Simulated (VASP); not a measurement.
# Mn (Im-3m) in VASP: single point with PBE

Aim: the single point of Mn with PBE.

Program: VASP 6.6.1. These are calculated values, not measurements. Logs are shortened: lines on timing, memory, paths and dates and some standing lists are left out, and cuts for length are marked.

## Step 1: The cell of the first run

Symmetry: Im-3m, No. 229, cubic system. The conventional cell has a = 2.844 Å, b = 2.844 Å, c = 2.844 Å, α = 90.00°, β = 90.00°, γ = 90.00°. Mn (site symmetry m-3m) has 14 Mn at 2.46 to 2.84 Å within 3.3 Å.

This isn't the form of Mn at room conditions, which is a 58-atom cubic cell.

## Step 2: Single point, PBE, collinear spin, ferromagnetic start

File INCAR:

```
SYSTEM = Mn
ALGO = Normal
EDIFF = 1E-6
ENCUT = 500
GGA = PE
GGA_COMPAT = .False.
ISIF = 2
ISMEAR = -1
ISPIN = 2
LASPH = .True.
LCHARG = .True.
LELF = .True.
LMAXMIX = 4
LORBIT = 11
LREAL = .False.
LVHAR = .True.
LWAVE = .False.
MAGMOM = 0.98
NBANDS = 16
NELM = 200
PREC = Accurate
SIGMA = 0.1
```

File KPOINTS:

```
k-points
0
Gamma
  8 8 8
  0 0 0
```

File POSCAR:

```
Mn
1.0
   -1.4220000000      1.4220000000      1.4220000000
    1.4220000000     -1.4220000000      1.4220000000
    1.4220000000      1.4220000000     -1.4220000000
Mn
1
Direct
    0.0000000000      0.0000000000      0.0000000000
```

Potentials or basis: VASP PAW PBE potentials, release 64 (Mn_pv).

On the command line:

```sh
cat potpaw_PBE.64/Mn_pv/POTCAR > POTCAR
mpirun -np 1 vasp_std > vasp.out
```

OUTCAR:

```text
SYSTEM = Mn
   EDIFF = 1E-6
   ENCUT = 500
   GGA = PE
   ISIF = 2
   ISMEAR = -1
   ISPIN = 2
   LASPH = .True.
   LORBIT = 11
   LREAL = .False.
   NELM = 200
   PREC = Accurate

 ion  position               nearest neighbor table
   1  0.000  0.000  0.000-

  LATTYP: Found a body centered cubic cell.
 ALAT       =     2.8440000000

  Lattice vectors:

 A1 = (  -1.4220000000,   1.4220000000,   1.4220000000)
 A2 = (   1.4220000000,  -1.4220000000,   1.4220000000)
 A3 = (   1.4220000000,   1.4220000000,  -1.4220000000)

Analysis of symmetry for initial positions (statically):
=====================================================================
 Subroutine PRICEL returns:
 Original cell was already a primitive cell.

 Routine SETGRP: Setting up the symmetry group for a
 body centered cubic supercell.

 Subroutine GETGRP returns: Found 48 space group operations
 (whereof 48 operations were pure point group operations)
 out of a pool of 48 trial point group operations.

The static configuration has the point symmetry O_h .

Analysis of symmetry for dynamics (positions and initial velocities):
=====================================================================
 Subroutine PRICEL returns:
 Original cell was already a primitive cell.

 Routine SETGRP: Setting up the symmetry group for a
 body centered cubic supercell.

 Subroutine GETGRP returns: Found 48 space group operations
 (whereof 48 operations were pure point group operations)
 out of a pool of 48 trial point group operations.

The dynamic configuration has the point symmetry O_h .

Analysis of structural, dynamic, and magnetic symmetry:
=====================================================================
 Subroutine PRICEL returns:
 Original cell was already a primitive cell.

 Routine SETGRP: Setting up the symmetry group for a
 body centered cubic supercell.

 Subroutine GETGRP returns: Found 48 space group operations
 (whereof 48 operations were pure point group operations)
 out of a pool of 48 trial point group operations.

The overall configuration has the point symmetry O_h .

 Subroutine INISYM returns: Found 48 space group operations
 (whereof 48 operations are pure point group operations),
 and found     1 'primitive' translations

----------------------------------------------------------------------------------------

                                     Primitive cell

  volume of cell :      11.5016

  direct lattice vectors                    reciprocal lattice vectors
    -1.422000000  1.422000000  1.422000000     0.000000000  0.351617440  0.351617440
     1.422000000 -1.422000000  1.422000000     0.351617440  0.000000000  0.351617440
     1.422000000  1.422000000 -1.422000000     0.351617440  0.351617440  0.000000000

  length of vectors
     2.462976248  2.462976248  2.462976248     0.497262153  0.497262153  0.497262153

  position of ions in fractional coordinates (direct lattice)
     0.000000000  0.000000000  0.000000000

  ion indices of the primitive-cell ions
   primitive index   ion index
                 1           1

----------------------------------------------------------------------------------------

 KPOINTS: k-points

Automatic generation of k-mesh.
 Grid dimensions read from file:
 generate k-points for:    8    8    8

 Generating k-lattice:

  Cartesian coordinates                     Fractional coordinates (reciprocal lattice)
     0.000000000  0.043952180  0.043952180     0.125000000  0.000000000  0.000000000
     0.043952180  0.000000000  0.043952180     0.000000000  0.125000000  0.000000000
     0.043952180  0.043952180  0.000000000     0.000000000  0.000000000  0.125000000

  Length of vectors
     0.062157769  0.062157769  0.062157769

  Shift w.r.t. Gamma in fractional coordinates (k-lattice)
     0.000000000  0.000000000  0.000000000

 Subroutine IBZKPT returns following result:
 ===========================================

 Found     29 irreducible k-points:

 Following reciprocal coordinates:
            Coordinates               Weight
  0.000000  0.000000  0.000000      1.000000
  0.125000  0.000000  0.000000     12.000000
  0.250000  0.000000  0.000000     12.000000
  0.375000  0.000000  0.000000     12.000000
  0.500000  0.000000  0.000000      6.000000
  0.125000  0.125000  0.000000     24.000000
[... 16 lines left out ...]
 -0.250000  0.250000  0.250000      6.000000
 -0.375000  0.375000  0.250000     24.000000
 [... further k-points ...]
   k-points           NKPTS =     29   k-points in BZ     NKDIM =     29   number of bands    NBANDS=     16
   number of dos      NEDOS =    301   number of ions     NIONS =      1
   total plane-waves  NPLWV =   5832
   dimension x,y,z NGX =    18 NGY =   18 NGZ =   18
   dimension x,y,z NGXF=    36 NGYF=   36 NGZF=   36
   ions per type =               1
   NGX,Y,Z   is equivalent  to a cutoff of  12.15, 12.15, 12.15 a.u.
   NGXF,Y,Z  is equivalent  to a cutoff of  24.30, 24.30, 24.30 a.u.
 SYSTEM =  Mn
   PREC   = accura    normal or accurate (medium, high low for compatibility)
   ISTART =      0    job   : 0-new  1-cont  2-samecut
   ICHARG =      2    charge: 1-file 2-atom 10-const
   ISPIN  =      2    spin polarized calculation?
   LNONCOLLINEAR =      F non collinear calculations
   LSORBIT =      F    spin-orbit coupling
   LASPH  =      T    aspherical Exc in radial PAW
   ENCUT  =  500.0 eV  36.75 Ry    6.06 a.u.   4.49  4.49  4.49*2*pi/ulx,y,z
   NELM   =    200;   NELMIN=  2; NELMDL= -5     # of ELM steps
   EDIFF  = 0.1E-05   stopping-criterion for ELM
   LREAL  =      F    real-space projection
   EDIFFG = 0.1E-04   stopping-criterion for IOM
   NSW    =      0    number of steps for IOM
   IBRION =     -1    ionic relax: 0-MD 1-quasi-New 2-CG
   NFREE  =      0    steps in history (QN), initial steepest desc. (CG)
   ISIF   =      2    stress and relaxation
   ISYM   =      2    0-nonsym 1-usesym 2-fastsym
   POTIM  = 0.5000    time-step for ionic-motion
   TEBEG  =    0.0;   TEEND  =   0.0 temperature during run
   PSTRESS=    0.0 pullay stress
   NELECT =      13.0000    total number of electrons
   NUPDOWN=      -1.0000    fix difference up-down
   EMIN   =  10.00;   EMAX   =-10.00  energy-range for DOS
   EFERMI =   0.00;   METHOD = LEGACY
   ISMEAR =    -1;   SIGMA  =   0.10  broadening in eV -4-tet -1-fermi 0-gaus
   EFERMI_NEDOS =   21; number of points for ismear=-14 and -15
   IALGO  =     38    algorithm
   IMIX   =      4    mixing-type and parameters
     AMIX     =   0.40;   BMIX     =  1.00
     AMIX_MAG =   1.60;   BMIX_MAG =  1.00
  volume/ion in A,a.u.               =      11.50        77.62
  Fermi-wavevector in a.u.,A,eV,Ry     =   1.705309  3.222566 39.566803  2.908078
  Thomas-Fermi vector in A             =   2.784552
   LORBIT       =     11    0 simple, 1 ext, 2 COOP (PROOUT), +10 PAW based schemes
   GGA     = PE    functional components
   LHFCALC =     F    Hartree Fock is set to
   AEXX    =    0.0000 exact exchange contribution
   IVDW    =     0    specifies the selected vdW correction
   LEPSILON=     F    determine dielectric tensor
   LRPA    =     F    only Hartree local field effects (RPA)
 spin polarized calculation
  energy-cutoff  :      500.00
  volume of cell :       11.50
 maximum number of plane-waves:       321
 NGX is ok and might be reduce to    18

 number of electron      13.0000020 magnetization       0.8952803

 Free energy of the ion-electron system (eV)
  ---------------------------------------------------
  ext. energy  EPLUGINS =         0.00000000
  ---------------------------------------------------
  free energy    TOTEN  =        -8.87796343 eV

  energy without entropy =       -8.81409408  energy(sigma->0) =       -8.84602876

 E-fermi :   9.7690     XC(G=0): -13.6075

 val. band max:        9.7314647582   @ k =   0.5000   0.0000   0.0000
 cond. band min:       9.7819645016   @ k =   0.2500   0.0000   0.0000
 fundamental gap:      0.0504997434
 Fermi energy:         9.7690397000

 spin component 1

 k-point     1 :       0.0000    0.0000    0.0000
  band No.  band energies     occupation
      1     -38.5623      1.00000
      2     -38.5623      1.00000
      3     -38.5623      1.00000
      4       1.5169      1.00000
      5       8.1202      1.00000
      6       8.1202      1.00000
[... 8 lines left out ...]
     15      40.2935      0.00000
     16      43.3387      0.00000

 k-point     2 :       0.1250    0.0000    0.0000
  band No.  band energies     occupation
      1     -38.6526      1.00000
      2     -38.5912      1.00000
      3     -38.5624      1.00000
      4       2.1627      1.00000
      5       7.9156      1.00000
      6       8.0736      1.00000
[... 8 lines left out ...]
     15      39.1029      0.00000
     16      40.5589      0.00000
[... 387 lines left out ...]
      5       7.3428      1.00000
      6       8.5885      0.99999
[... 8 lines left out ...]
     15      43.2234      0.00000
     16      43.2234      0.00000

 k-point    24 :      -0.3750    0.3750    0.2500
  band No.  band energies     occupation
      1     -39.0085      1.00000
      2     -38.8420      1.00000
      3     -38.7839      1.00000
      4       5.9614      1.00000
      5       6.5702      1.00000
      6       8.6030      0.99999
[... 8 lines left out ...]
     15      41.4793      0.00000
     16      42.0963      0.00000

 [... further k-points ...]

 spin component 2

 k-point     1 :       0.0000    0.0000    0.0000
  band No.  band energies     occupation
      1     -37.5306      1.00000
      2     -37.5306      1.00000
      3     -37.5306      1.00000
      4       1.6178      1.00000
      5       8.8516      0.99990
      6       8.8516      0.99990
[... 8 lines left out ...]
     15      41.8162      0.00000
     16      43.5961      0.00000

 k-point     2 :       0.1250    0.0000    0.0000
  band No.  band energies     occupation
      1     -37.6247      1.00000
      2     -37.5606      1.00000
      3     -37.5308      1.00000
      4       2.2667      1.00000
      5       8.6324      0.99999
      6       8.7961      0.99994
[... 8 lines left out ...]
     15      39.5428      0.00000
     16      41.7609      0.00000
[... 387 lines left out ...]
      5       8.2633      1.00000
      6       9.2902      0.99175
[... 8 lines left out ...]
     15      43.3619      0.00000
     16      43.3619      0.00000

 k-point    24 :      -0.3750    0.3750    0.2500
  band No.  band energies     occupation
      1     -37.9947      1.00000
      2     -37.8205      1.00000
      3     -37.7606      1.00000
      4       6.5091      1.00000
      5       7.3743      1.00000
      6       9.3062      0.99032
[... 8 lines left out ...]
     15      42.1935      0.00000
     16      42.2746      0.00000

 [... further k-points ...]

------------------------ aborting loop because EDIFF is reached ----------------------------------------

  FORCE on cell =-STRESS in cart. coord.  units (eV):
  Direction    XX          YY          ZZ          XY          YZ          ZX
  --------------------------------------------------------------------------------------
  -------------------------------------------------------------------------------------
  Total       -0.8255109     -0.8255109     -0.8255109     -0.0000000      0.0000000      0.0000000
  in kB     -114.9938511   -114.9938511   -114.9938511     -0.0000000      0.0000000      0.0000000
  external PRESSURE =    -114.9938511 kB  Pullay stress =       0.0000000 kB

 VOLUME and BASIS-vectors are now :
 -----------------------------------------------------------------------------
  energy-cutoff  :      500.00
  volume of cell :       11.50
      direct lattice vectors                 reciprocal lattice vectors
    -1.422000000  1.422000000  1.422000000     0.000000000  0.351617440  0.351617440
     1.422000000 -1.422000000  1.422000000     0.351617440  0.000000000  0.351617440
     1.422000000  1.422000000 -1.422000000     0.351617440  0.351617440  0.000000000

 POSITION                                       TOTAL-FORCE (eV/Angst)
 -----------------------------------------------------------------------------------
      0.00000      0.00000      0.00000         0.000000     -0.000000     -0.000000
 -----------------------------------------------------------------------------------
    total drift:                                0.000000     -0.000000      0.000000

  FREE ENERGIE OF THE ION-ELECTRON SYSTEM (eV)
  ---------------------------------------------------
  free  energy   TOTEN  =        -8.8779634297 eV

  energy  without entropy=       -8.8140940820  energy(sigma->0) =       -8.84602876

 total charge

# of ion       s       p       d       tot
------------------------------------------
    1        0.393   6.363   5.095  11.851

 magnetization (x)

# of ion       s       p       d       tot
------------------------------------------
    1       -0.005  -0.018   0.925   0.902
```

It took 13 s on 1 thread of AMD EPYC 7R32 (Zen 2), shared host; peak memory 0.09 GiB.

What came out:

```
Free energy                                           : -8.8780 eV
Pressure                                              : -11.5 GPa
Net moment                                            : 0.90 μB per cell
Site moments                                          : Mn +0.90 μB
Valence electrons inside the program's atomic spheres : Mn 11.85
```

Levels at points of the mesh, in eV from the Fermi level:
Spin up:
```csv
k point,band 5,band 6,band 7,band 8,band 9,band 10
"(0.00, 0.00, 0.00)",-1.65,-1.65,-1.65,-0.07,-0.07,23.31
"(0.50, 0.00, 0.00)",-2.94,-0.04,0.18,0.66,1.50,8.44
"(0.50, 0.50, 0.50)",-4.58,1.18,1.18,1.18,10.11,10.11
```
Spin down:
```csv
k point,band 4,band 5,band 6,band 7,band 8,band 9
"(0.00, 0.00, 0.00)",-8.15,-0.92,-0.92,-0.92,1.09,1.09
"(0.50, 0.00, 0.00)",-4.18,-2.29,0.73,1.01,1.37,2.35
"(0.50, 0.50, 0.50)",-3.82,-3.82,2.02,2.02,2.02,10.24
```

Caveat: the k points lie up to 0.39 Å⁻¹ apart.
